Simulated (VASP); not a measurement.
# C in VASP: single point with r2SCAN+rVV10

Aim: the single point of C with r2SCAN+rVV10.

All numbers are computed with VASP 6.6.1; they aren't measurements. Logs are shortened: lines on timing, memory, paths and dates and some standing lists are left out, and cuts for length are marked.

### 1 The cell of the first run

The cell holds a slab with vacuum, 8 atoms: a = 4.910 Å, b = 4.910 Å, c = 25.783 Å, α = 90.00°, β = 90.00°, γ = 120.00°.

### 2 Single point, r2SCAN+rVV10

Contents of POSCAR:

```
C
1.0
    4.9103180334      0.0000000000      0.0000000000
   -2.4551590167      4.2524601576      0.0000000000
    0.0000000000      0.0000000000     25.7825552604
C
8
Direct
    0.1666691562      0.6665024824      0.7280516347
    0.1664999928      0.1666641771      0.7280516347
    0.6666666667      0.6666666667      0.7276324179
    0.6668308509      0.1668333405      0.7280516347
    0.3331691491      0.5000024896      0.7280516347
    0.3333333333      1.0000000000      0.7276324179
    0.8333308438      0.4998333261      0.7280516347
    0.8335000072      1.0001641843      0.7280516347
```

Contents of INCAR.step1:

```
SYSTEM = C
PREC = Accurate
ENCUT = 580
ISMEAR = 0
SIGMA = 0.04
LREAL = .FALSE.
LASPH = .TRUE.
NELM = 120
LDIPOL = .TRUE.
IDIPOL = 3
DIPOL = 0.5 0.5 0.728
NBANDS = 26
GGA = PE
ALGO = Normal
EDIFF = 1E-5
LWAVE = .TRUE.
LCHARG = .FALSE.
GGA_COMPAT = .FALSE.
NELMDL = -8
```

Contents of INCAR.step2:

```
SYSTEM = C
PREC = Accurate
ENCUT = 580
EDIFF = 1E-6
ISMEAR = 0
SIGMA = 0.04
LREAL = .FALSE.
LASPH = .TRUE.
NELM = 120
ALGO = Normal
ISIF = 2
LWAVE = .FALSE.
LCHARG = .FALSE.
LDIPOL = .TRUE.
IDIPOL = 3
DIPOL = 0.5 0.5 0.728
METAGGA = R2SCAN
LMIXTAU = .TRUE.
LUSE_VDW = .TRUE.
IVDW_NL = 2
BPARAM = 11.95
CPARAM = 0.0093
NBANDS = 26
ISTART = 1
GGA_COMPAT = .FALSE.
```

Contents of KPOINTS:

```
Automatic mesh
0
G
  9 9 1
  0 0 0
```

Potentials or basis: VASP PAW PBE potentials, release 64 (C).

Command:

```console
> cat potpaw_PBE.64/C/POTCAR > POTCAR
> cp INCAR.step1 INCAR
> mpirun -np 1 vasp_std > vasp.out
> cp INCAR.step2 INCAR
> mpirun -np 1 vasp_std > vasp.out
```

OUTCAR:

```text
SYSTEM = C
   PREC = Accurate
   ENCUT = 580
   EDIFF = 1E-6
   ISMEAR = 0
   LREAL = .FALSE.
   LASPH = .TRUE.
   NELM = 120
   ISIF = 2
   METAGGA = R2SCAN
   IVDW_NL = 2
   BPARAM = 11.95
   ISTART = 1

 ion  position               nearest neighbor table
   1  0.167  0.667  0.728-   5 1.42   7 1.42   6 1.42
   2  0.166  0.167  0.728-   8 1.42   5 1.42   6 1.42
   3  0.667  0.667  0.728-   5 1.42   8 1.42   7 1.42
   4  0.667  0.167  0.728-   7 1.42   8 1.42   6 1.42
   5  0.333  0.500  0.728-   1 1.42   2 1.42   3 1.42
   6  0.333  0.000  0.728-   2 1.42   4 1.42   1 1.42
   7  0.833  0.500  0.728-   4 1.42   1 1.42   3 1.42
   8  0.834  0.000  0.728-   2 1.42   4 1.42   3 1.42

  LATTYP: Found a hexagonal cell.
 ALAT       =     4.9103180334
 C/A-ratio  =     5.2506894839

  Lattice vectors:

 A1 = (   4.9103180334,   0.0000000000,   0.0000000000)
 A2 = (  -2.4551590167,   4.2524601576,   0.0000000000)
 A3 = (   0.0000000000,   0.0000000000,  25.7825552604)

Analysis of symmetry for initial positions (statically):
=====================================================================
 Subroutine PRICEL returns:
 Original cell was already a primitive cell.

 Routine SETGRP: Setting up the symmetry group for a
 hexagonal supercell.

 Subroutine GETGRP returns: Found  6 space group operations
 (whereof  2 operations were pure point group operations)
 out of a pool of 24 trial point group operations.

The static configuration has the point symmetry C_1h.
 The point group associated with its full space group is C_3v.

Analysis of symmetry for dynamics (positions and initial velocities):
=====================================================================
 Subroutine PRICEL returns:
 Original cell was already a primitive cell.

 Routine SETGRP: Setting up the symmetry group for a
 hexagonal supercell.

 Subroutine GETGRP returns: Found  6 space group operations
 (whereof  2 operations were pure point group operations)
 out of a pool of 24 trial point group operations.

The dynamic configuration has the point symmetry C_1h.
 The point group associated with its full space group is C_3v.

 Subroutine INISYM returns: Found  6 space group operations
 (whereof  2 operations are pure point group operations),
 and found     1 'primitive' translations

----------------------------------------------------------------------------------------

                                     Primitive cell

  volume of cell :     538.3638

  direct lattice vectors                    reciprocal lattice vectors
     4.910318033  0.000000000  0.000000000     0.203652797  0.117578997  0.000000000
    -2.455159017  4.252460158  0.000000000     0.000000000  0.235157994  0.000000000
     0.000000000  0.000000000 25.782555260     0.000000000  0.000000000  0.038785915

  length of vectors
     4.910318033  4.910318033 25.782555260     0.235157994  0.235157994  0.038785915

  position of ions in fractional coordinates (direct lattice)
     0.166669156  0.666502482  0.728051635
     0.166499993  0.166664177  0.728051635
     0.666666667  0.666666667  0.727632418
     0.666830851  0.166833340  0.728051635
     0.333169149  0.500002490  0.728051635
     0.333333333  0.000000000  0.727632418
     0.833330844  0.499833326  0.728051635
     0.833500007  0.000164184  0.728051635

  ion indices of the primitive-cell ions
   primitive index   ion index
                 1           1
                 2           2
                 3           3
                 4           4
                 5           5
                 6           6
                 7           7
                 8           8

----------------------------------------------------------------------------------------

 KPOINTS: Automatic mesh

Automatic generation of k-mesh.
 Grid dimensions read from file:
 generate k-points for:    9    9    1

 Generating k-lattice:

  Cartesian coordinates                     Fractional coordinates (reciprocal lattice)
     0.022628089  0.013064333  0.000000000     0.111111111  0.000000000  0.000000000
     0.000000000  0.026128666  0.000000000     0.000000000  0.111111111  0.000000000
     0.000000000  0.000000000  0.038785915     0.000000000  0.000000000  1.000000000

  Length of vectors
     0.026128666  0.026128666  0.038785915

  Shift w.r.t. Gamma in fractional coordinates (k-lattice)
     0.000000000  0.000000000  0.000000000

 Subroutine IBZKPT returns following result:
 ===========================================

 Found     12 irreducible k-points:

 Following reciprocal coordinates:
            Coordinates               Weight
  0.000000  0.000000  0.000000      1.000000
  0.111111  0.000000  0.000000      6.000000
  0.222222  0.000000  0.000000      6.000000
  0.333333  0.000000  0.000000      6.000000
  0.444444  0.000000  0.000000      6.000000
  0.111111  0.111111  0.000000      6.000000
  0.222222  0.111111  0.000000     12.000000
  0.333333  0.111111  0.000000     12.000000
  0.444444  0.111111  0.000000      6.000000
  0.222222  0.222222  0.000000      6.000000
  0.333333  0.222222  0.000000     12.000000
  0.333333  0.333333  0.000000      2.000000
   k-points           NKPTS =     12   k-points in BZ     NKDIM =     12   number of bands    NBANDS=     26
   number of dos      NEDOS =    301   number of ions     NIONS =      8
   total plane-waves  NPLWV = 336000
   dimension x,y,z NGX =    40 NGY =   40 NGZ =  210
   dimension x,y,z NGXF=    80 NGYF=   80 NGZF=  420
   ions per type =               8
   NGX,Y,Z   is equivalent  to a cutoff of  13.54, 13.54, 13.54 a.u.
   NGXF,Y,Z  is equivalent  to a cutoff of  27.09, 27.09, 27.08 a.u.
 SYSTEM =  C
   PREC   = accura    normal or accurate (medium, high low for compatibility)
   ISTART =      1    job   : 0-new  1-cont  2-samecut
   ICHARG =      0    charge: 1-file 2-atom 10-const
   ISPIN  =      1    spin polarized calculation?
   LNONCOLLINEAR =      F non collinear calculations
   LSORBIT =      F    spin-orbit coupling
   LASPH  =      T    aspherical Exc in radial PAW
   ENCUT  =  580.0 eV  42.63 Ry    6.53 a.u.   9.64  9.64 50.63*2*pi/ulx,y,z
   NELM   =    120;   NELMIN=  2; NELMDL=  0     # of ELM steps
   EDIFF  = 0.1E-05   stopping-criterion for ELM
   LREAL  =      F    real-space projection
   EDIFFG = 0.1E-04   stopping-criterion for IOM
   NSW    =      0    number of steps for IOM
   IBRION =     -1    ionic relax: 0-MD 1-quasi-New 2-CG
   NFREE  =      0    steps in history (QN), initial steepest desc. (CG)
   ISIF   =      2    stress and relaxation
   ISYM   =      2    0-nonsym 1-usesym 2-fastsym
   POTIM  = 0.5000    time-step for ionic-motion
   TEBEG  =    0.0;   TEEND  =   0.0 temperature during run
   PSTRESS=    0.0 pullay stress
   NELECT =      32.0000    total number of electrons
   NUPDOWN=      -1.0000    fix difference up-down
   EMIN   =  10.00;   EMAX   =-10.00  energy-range for DOS
   EFERMI =   0.00;   METHOD = LEGACY
   ISMEAR =     0;   SIGMA  =   0.04  broadening in eV -4-tet -1-fermi 0-gaus
   EFERMI_NEDOS =   21; number of points for ismear=-14 and -15
   IALGO  =     38    algorithm
   IMIX   =      4    mixing-type and parameters
     AMIX     =   0.40;   BMIX     =  1.00
     AMIX_MAG =   1.60;   BMIX_MAG =  1.00
  volume/ion in A,a.u.               =      67.30       454.13
  Fermi-wavevector in a.u.,A,eV,Ry     =   0.638900  1.207346  5.553806  0.408193
  Thomas-Fermi vector in A             =   1.704395
   LORBIT       =      0    0 simple, 1 ext, 2 COOP (PROOUT), +10 PAW based schemes
   METAGGA = R2SCAN    functional components
   LHFCALC =     F    Hartree Fock is set to
   AEXX    =    0.0000 exact exchange contribution
   IVDW_NL    =     2    kernel type
   BPARAM     =11.9500
   IVDW    =     0    specifies the selected vdW correction
   LEPSILON=     F    determine dielectric tensor
   LRPA    =     F    only Hartree local field effects (RPA)
 non-spin polarized calculation
 Gauss-broadening in eV      SIGMA  =   0.04
  energy-cutoff  :      580.00
  volume of cell :      538.36
 maximum number of plane-waves:     17177
 NGX is ok and might be reduce to    40

 dipolmoment           0.000000      0.000000      0.000001 electrons x Angstroem

 number of electron      32.0000000 magnetization

 dipolmoment           0.000000      0.000000     -0.000006 electrons x Angstroem

 Free energy of the ion-electron system (eV)
  ---------------------------------------------------
  ext. energy  EPLUGINS =         0.00000000
  ---------------------------------------------------
  free energy    TOTEN  =       -78.39097127 eV

  energy without entropy =      -78.38985682  energy(sigma->0) =      -78.39041405

 E-fermi :  -3.0924     XC(G=0):  -1.6672

 val. band max:       -3.0924404025   @ k =   0.3333   0.3333   0.0000
 cond. band min:      -3.0924398074   @ k =   0.3333   0.3333   0.0000
 fundamental gap:      0.0000005951
 Fermi energy:        -3.0924401050

 k-point     1 :       0.0000    0.0000    0.0000
  band No.  band energies     occupation
      1     -23.9705      2.00000
      2     -18.4401      2.00000
      3     -18.4401      2.00000
      4     -18.4233      2.00000
      5     -17.2148      2.00000
      6     -17.2049      2.00000
[... 18 lines left out ...]
     25       3.0967      0.00000
     26       3.4543      0.00000

 k-point     2 :       0.1111    0.0000    0.0000
  band No.  band energies     occupation
      1     -23.8928      2.00000
      2     -19.2056      2.00000
      3     -18.6563      2.00000
      4     -18.6468      2.00000
      5     -16.8669      2.00000
      6     -16.8608      2.00000
[... 18 lines left out ...]
     25       3.1985      0.00000
     26       3.5558      0.00000

 k-point     3 :       0.2222    0.0000    0.0000
  band No.  band energies     occupation
      1     -23.6601      2.00000
      2     -20.2595      2.00000
      3     -18.9997      2.00000
      4     -18.9915      2.00000
      5     -16.1501      2.00000
      6     -16.1438      2.00000
[... 18 lines left out ...]
     25       3.5038      0.00000
     26       3.8604      0.00000

 k-point     4 :       0.3333    0.0000    0.0000
  band No.  band energies     occupation
      1     -23.2736      2.00000
      2     -21.2197      2.00000
      3     -19.2627      2.00000
      4     -19.2551      2.00000
      5     -15.3084      2.00000
      6     -15.3014      2.00000
[... 18 lines left out ...]
     25       4.0116      0.00000
     26       4.0935      0.00000
[... 148 lines left out ...]
      1     -23.0426      2.00000
      2     -21.0011      2.00000
      3     -20.9920      2.00000
      4     -17.6268      2.00000
      5     -16.5340      2.00000
      6     -13.3219      2.00000
[... 18 lines left out ...]
     25       4.3164      0.00000
     26       4.4068      0.00000

 k-point    11 :       0.3333    0.2222    0.0000
  band No.  band energies     occupation
      1     -22.5061      2.00000
      2     -21.8220      2.00000
      3     -21.1460      2.00000
      4     -17.4477      2.00000
      5     -16.0924      2.00000
      6     -13.8428      2.00000
[... 18 lines left out ...]
     25       4.0530      0.00000
     26       4.0630      0.00000

 k-point    12 :       0.3333    0.3333    0.0000
  band No.  band energies     occupation
      1     -21.9069      2.00000
      2     -21.8933      2.00000
      3     -21.8933      2.00000
      4     -16.6230      2.00000
      5     -16.6230      2.00000
      6     -14.2916      2.00000
[... 18 lines left out ...]
     25       3.9405      0.00000
     26       3.9406      0.00000

------------------------ aborting loop because EDIFF is reached ----------------------------------------

 vacuum level on the upper side and lower side of the slab       (xc-potential included)         0.031         0.031

  FORCE on cell =-STRESS in cart. coord.  units (eV):
  Direction    XX          YY          ZZ          XY          YZ          ZX
  --------------------------------------------------------------------------------------
  -------------------------------------------------------------------------------------
  Total        0.3329801      0.3329801     -0.1654363      0.0000000      0.0000000      0.0000000
  in kB        0.9909528      0.9909528     -0.4923405      0.0000000      0.0000000      0.0000000
  external PRESSURE =       0.4965217 kB  Pullay stress =       0.0000000 kB

 VOLUME and BASIS-vectors are now :
 -----------------------------------------------------------------------------
  energy-cutoff  :      580.00
  volume of cell :      538.36
      direct lattice vectors                 reciprocal lattice vectors
     4.910318033  0.000000000  0.000000000     0.203652797  0.117578997  0.000000000
    -2.455159017  4.252460158  0.000000000     0.000000000  0.235157994  0.000000000
     0.000000000  0.000000000 25.782555260     0.000000000  0.000000000  0.038785915

 POSITION                                       TOTAL-FORCE (eV/Angst)
 -----------------------------------------------------------------------------------
     -0.81797      2.83428     18.77103        -0.037336      0.059071     -0.049252
      0.40838      0.70873     18.77103         0.069825      0.002798     -0.049252
      1.63677      2.83497     18.76022        -0.000000      0.000000      0.147755
      2.86475      0.70945     18.77103        -0.032489     -0.061869     -0.049252
      0.40838      2.12624     18.77103         0.069825     -0.002798     -0.049252
      1.63677      0.00000     18.76022        -0.000000      0.000000      0.147755
      2.86475      2.12552     18.77103        -0.032489      0.061869     -0.049252
      4.09235      0.00070     18.77103        -0.037336     -0.059071     -0.049252
 -----------------------------------------------------------------------------------
    total drift:                                0.000000      0.000020      0.000174

  FREE ENERGIE OF THE ION-ELECTRON SYSTEM (eV)
  ---------------------------------------------------
  free  energy   TOTEN  =       -78.3909712702 eV

  energy  without entropy=      -78.3898568216  energy(sigma->0) =      -78.39041405

 vacuum level on the upper side and lower side of the slab         1.215         1.215
```

It took 40 min on 1 thread of Oxide Virtual Turin-like, shared host; peak memory 1.9 GiB.

Results:

* Free energy: -78.3910 eV
* Largest force: 0.148 eV/Å
* Band gap on the k mesh: zero (filled and empty bands touch)

Forces in eV/Å, atoms in the order of the input:
```
C   -0.037  0.059 -0.049
C    0.070  0.003 -0.049
C    0.000  0.000  0.148
C   -0.032 -0.062 -0.049
C    0.070 -0.003 -0.049
C    0.000  0.000  0.148
C   -0.032  0.062 -0.049
C   -0.037 -0.059 -0.049
```

Levels at points of the mesh, in eV from the Fermi level:
| k point | band 13 | band 14 | band 15 | band 16 | band 17 | band 18 | band 19 | band 20 |
| --- | --- | --- | --- | --- | --- | --- | --- | --- |
| (0.00, 0.00, 0.00) | -3.23 | -2.55 | -2.55 | -2.53 | 1.79 | 1.81 | 1.81 | 3.57 |

Caveat: the PAW data sets were made with another functional, which shifts forces and pressure a little.
